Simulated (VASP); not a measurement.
Set up this calculation in VASP 6.6.1, as the native input.

| Property | Result |
| --- | --- |
| Task | single point |
| Functional | r2SCAN |
| Potentials or basis | VASP PAW PBE potentials, release 64 (O, Cd) |
| Cutoff | 660 eV |
| k mesh | 1 × 1 × 1 |
| Occupations | fermi-dirac, width 0.05 eV |
| Spin | no spin polarisation |
| Dipole correction | no |
| Further INCAR settings | LREAL = Auto; ALGO = Normal; EDIFF = 1e-06; NBANDS = 326 |

CdO:

```
O Cd
1.0
     9.37809    0.00000    0.00000
     0.00000    9.37809    0.00000
     0.00000    0.00000    9.37809
O Cd
32 32
Direct
  0.25000 0.00000 0.00000
  0.25000 0.00000 0.50000
  0.25000 0.50000 0.00000
  0.25000 0.50000 0.50000
  0.75000 0.00000 0.00000
  0.75000 0.00000 0.50000
  0.75000 0.50000 0.00000
  0.75000 0.50000 0.50000
  0.00000 0.25000 0.00000
  0.00000 0.25000 0.50000
  0.00000 0.75000 0.00000
  0.00000 0.75000 0.50000
  0.50000 0.25000 0.00000
  0.50000 0.25000 0.50000
  0.50000 0.75000 0.00000
  0.50000 0.75000 0.50000
  0.00000 0.00000 0.25000
  0.00000 0.00000 0.75000
  0.00000 0.50000 0.25000
  0.00000 0.50000 0.75000
  0.50000 0.00000 0.25000
  0.50000 0.00000 0.75000
  0.50000 0.50000 0.25000
  0.50000 0.50000 0.75000
  0.25000 0.25000 0.25000
  0.25000 0.25000 0.75000
  0.25000 0.75000 0.25000
  0.25000 0.75000 0.75000
  0.75000 0.25000 0.25000
  0.75000 0.25000 0.75000
  0.75000 0.75000 0.25000
  0.75000 0.75000 0.75000
  0.00000 0.00000 0.00000
  0.00000 0.00000 0.50000
  0.00000 0.50000 0.00000
  0.00000 0.50000 0.50000
  0.50000 0.00000 0.00000
  0.50000 0.00000 0.50000
  0.50000 0.50000 0.00000
  0.50000 0.50000 0.50000
  0.25000 0.25000 0.00000
  0.25000 0.25000 0.50000
  0.25000 0.75000 0.00000
  0.25000 0.75000 0.50000
  0.75000 0.25000 0.00000
  0.75000 0.25000 0.50000
  0.75000 0.75000 0.00000
  0.75000 0.75000 0.50000
  0.25000 0.00000 0.25000
  0.25000 0.00000 0.75000
  0.25000 0.50000 0.25000
  0.25000 0.50000 0.75000
  0.75000 0.00000 0.25000
  0.75000 0.00000 0.75000
  0.75000 0.50000 0.25000
  0.75000 0.50000 0.75000
  0.00000 0.25000 0.25000
  0.00000 0.25000 0.75000
  0.00000 0.75000 0.25000
  0.00000 0.75000 0.75000
  0.50000 0.25000 0.25000
  0.50000 0.25000 0.75000
  0.50000 0.75000 0.25000
  0.50000 0.75000 0.75000
```

The input as run:

POSCAR

```
CdO
1.0
    9.3780900000      0.0000000000      0.0000000000
    0.0000000000      9.3780900000      0.0000000000
    0.0000000000      0.0000000000      9.3780900000
O Cd
32 32
Direct
    0.2500000000      0.0000000000      0.0000000000
    0.2500000000      0.0000000000      0.5000000000
    0.2500000000      0.5000000000      0.0000000000
    0.2500000000      0.5000000000      0.5000000000
    0.7500000000      0.0000000000      0.0000000000
    0.7500000000      0.0000000000      0.5000000000
    0.7500000000      0.5000000000      0.0000000000
    0.7500000000      0.5000000000      0.5000000000
    0.0000000000      0.2500000000      0.0000000000
    0.0000000000      0.2500000000      0.5000000000
    0.0000000000      0.7500000000      0.0000000000
    0.0000000000      0.7500000000      0.5000000000
    0.5000000000      0.2500000000      0.0000000000
    0.5000000000      0.2500000000      0.5000000000
    0.5000000000      0.7500000000      0.0000000000
    0.5000000000      0.7500000000      0.5000000000
    0.0000000000      0.0000000000      0.2500000000
    0.0000000000      0.0000000000      0.7500000000
    0.0000000000      0.5000000000      0.2500000000
    0.0000000000      0.5000000000      0.7500000000
    0.5000000000      0.0000000000      0.2500000000
    0.5000000000      0.0000000000      0.7500000000
    0.5000000000      0.5000000000      0.2500000000
    0.5000000000      0.5000000000      0.7500000000
    0.2500000000      0.2500000000      0.2500000000
    0.2500000000      0.2500000000      0.7500000000
    0.2500000000      0.7500000000      0.2500000000
    0.2500000000      0.7500000000      0.7500000000
    0.7500000000      0.2500000000      0.2500000000
    0.7500000000      0.2500000000      0.7500000000
    0.7500000000      0.7500000000      0.2500000000
    0.7500000000      0.7500000000      0.7500000000
    0.0000000000      0.0000000000      0.0000000000
    0.0000000000      0.0000000000      0.5000000000
    0.0000000000      0.5000000000      0.0000000000
    0.0000000000      0.5000000000      0.5000000000
    0.5000000000      0.0000000000      0.0000000000
    0.5000000000      0.0000000000      0.5000000000
    0.5000000000      0.5000000000      0.0000000000
    0.5000000000      0.5000000000      0.5000000000
    0.2500000000      0.2500000000      0.0000000000
    0.2500000000      0.2500000000      0.5000000000
    0.2500000000      0.7500000000      0.0000000000
    0.2500000000      0.7500000000      0.5000000000
    0.7500000000      0.2500000000      0.0000000000
    0.7500000000      0.2500000000      0.5000000000
    0.7500000000      0.7500000000      0.0000000000
    0.7500000000      0.7500000000      0.5000000000
    0.2500000000      0.0000000000      0.2500000000
    0.2500000000      0.0000000000      0.7500000000
    0.2500000000      0.5000000000      0.2500000000
    0.2500000000      0.5000000000      0.7500000000
    0.7500000000      0.0000000000      0.2500000000
    0.7500000000      0.0000000000      0.7500000000
    0.7500000000      0.5000000000      0.2500000000
    0.7500000000      0.5000000000      0.7500000000
    0.0000000000      0.2500000000      0.2500000000
    0.0000000000      0.2500000000      0.7500000000
    0.0000000000      0.7500000000      0.2500000000
    0.0000000000      0.7500000000      0.7500000000
    0.5000000000      0.2500000000      0.2500000000
    0.5000000000      0.2500000000      0.7500000000
    0.5000000000      0.7500000000      0.2500000000
    0.5000000000      0.7500000000      0.7500000000
```

INCAR.step1

```
ALGO = Normal ; EDIFF = 1E-5
ENCUT = 660 ; GGA = PE
GGA_COMPAT = F ; ISMEAR = -1
LASPH = T ; LCHARG = F
LREAL = Auto ; LWAVE = T
NBANDS = 326 ; NELM = 120
PREC = Accurate ; SIGMA = 0.05
```

INCAR.step2

```
ALGO = Normal ; EDIFF = 1E-6
ENCUT = 660 ; GGA_COMPAT = F
ISIF = 2 ; ISMEAR = -1
ISTART = 1 ; LASPH = T
LCHARG = F ; LMIXTAU = T
LREAL = Auto ; LWAVE = F
METAGGA = R2SCAN ; NBANDS = 326
NELM = 120 ; PREC = Accurate
SIGMA = 0.05
```

KPOINTS

```
k-points
0
Gamma
  1 1 1
```

Potentials or basis: VASP PAW PBE potentials, release 64 (O, Cd).

Launch:

```bash
$ cat potpaw_PBE.64/O/POTCAR potpaw_PBE.64/Cd/POTCAR > POTCAR
$ cp INCAR.step1 INCAR
$ mpirun -np 1 vasp_gam > vasp.out
$ cp INCAR.step2 INCAR
$ mpirun -np 1 vasp_gam > vasp.out
```

It gave:

| Quantity | Value |
| --- | --- |
| Pressure | 3.9 GPa |

Caveat: the k points lie up to 0.67 Å⁻¹ apart; the PAW data sets were made with another functional, which shifts forces and pressure a little.

It took 36 min on 1 thread of AMD EPYC 9755 128-Core Processor (shared host), peak memory 1.1 GiB.
